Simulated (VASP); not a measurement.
Wanted: the native input for a VASP 6.6.1 run.

```
Task                   : single point
Functional             : PBE
Potentials or basis    : VASP PAW PBE potentials, release 64 (Mn_sv)
Cutoff                 : 680 eV
k mesh                 : 17 × 17 × 9
Occupations            : fermi-dirac, width 0.05 eV
Spin                   : no spin polarisation
Dipole correction      : no
Further INCAR settings : ALGO = Normal; EDIFF = 1e-06; NBANDS = 22
```

The structure of Mn lies in POSCAR:

```
Mn
1.0
    2.1844606730      0.0000000000      0.0000000000
   -1.0922303365      1.8917984364      0.0000000000
    0.0000000000      0.0000000000      3.5232477067
Mn
2
Direct
    0.3333333333      0.6666666667      0.2500000000
    0.6666666667      0.3333333333      0.7500000000
```

This isn't the form of Mn at room conditions, which is a 58-atom cubic cell.

One way to write it, as run:

INCAR

```
SYSTEM = Mn
  PREC = Accurate
  ENCUT = 680
  EDIFF = 1E-6
  ISMEAR = -1
  SIGMA = 0.05
  LREAL = .False.
  LASPH = .True.
  NELM = 120
  ALGO = Normal
  ISIF = 2
  LWAVE = .False.
  LCHARG = .False.
  GGA = PE
  NBANDS = 22
  GGA_COMPAT = .False.
```

KPOINTS

```
regular mesh
0
Gamma
  17 17 9
  0 0 0
```

Potentials or basis: VASP PAW PBE potentials, release 64 (Mn_sv).

Command:

```bash
$ cat potpaw_PBE.64/Mn_sv/POTCAR > POTCAR
$ mpirun -np 1 vasp_std > vasp.out
```

It gave:

The pressure is 244.0 GPa and the band gap on the k mesh is zero (bands 15 and 16 overlap by 3.43 eV).

Caveat: the cell stands under pressure; the run has no spin polarisation.

It took 32 s on 1 thread of Intel(R) Xeon(R) 6975P-C (Granite Rapids), on a shared host, peak memory 0.18 GiB.
